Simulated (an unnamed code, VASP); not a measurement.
**CoPtO2: VASP beside the unnamed code**

```
CELL_PARAMETERS angstrom
1.40598 0.81175 5.78225
-1.40598 0.81175 5.78225
0.00000 -1.62349 5.78225
ATOMIC_POSITIONS crystal
Co 0.50000 0.50000 0.50000
Pt 0.00000 0.00000 0.00000
O 0.88765 0.88765 0.88765
O 0.11235 0.11235 0.11235
```

Change from the starting cell: strain -0.015 along x and y, -0.030 along z, atoms carried along.

Alike in both runs: task single point; functional PBE; k mesh 18 × 18 × 18; occupations gaussian, width 0.15 eV; no spin polarisation.

|  | VASP | unnamed code |
| --- | --- | --- |
| version | VASP 6.6.1 | unnamed code |
| potentials or method | VASP PAW PBE potentials, release 64 (Co, Pt, O) | scalar-relativistic, plane waves, PAW |
| plane-wave cutoff (eV) | 520 | 420 |
| valence electrons in the cell | 31 | 47 |

|  | VASP | unnamed code | unnamed code less VASP |
| --- | --- | --- | --- |
| gap on the k mesh at the Fermi level (eV) | none | none | - |
| pressure (GPa) | 18.4 | 18.2 | -0.19 |
| traceless stress, the component that is largest in VASP (GPa) | 10.15 | 9.60 | -0.552 |
| rms of the force components (eV/Å) | 0.085 | 0.083 | -0.0016 |

Atom by atom the forces differ by 0.002 eV/Å (rms over components). A gap of «none» marks a metal or a gap that the smearing closes. VASP's potentials hold 31 valence electrons a cell and the unnamed code's 47, so a difference there can come from the potentials and not from the codes.

Spin-orbit coupling is off throughout.

How long it took:

- unnamed code: 36 s of wall time on 2 threads of an Intel Xeon at 2.5 GHz (Skylake/Cascade Lake), started by `dft run input.yaml --threads 2 --pin off --max-ram 5120MiB --backend cpu --events-out ev --progress --plain --runs-dir out`.

Each run was timed once on a host shared with other jobs, which can slow it. A time includes anything else that the run computed. The unnamed code was a development build.
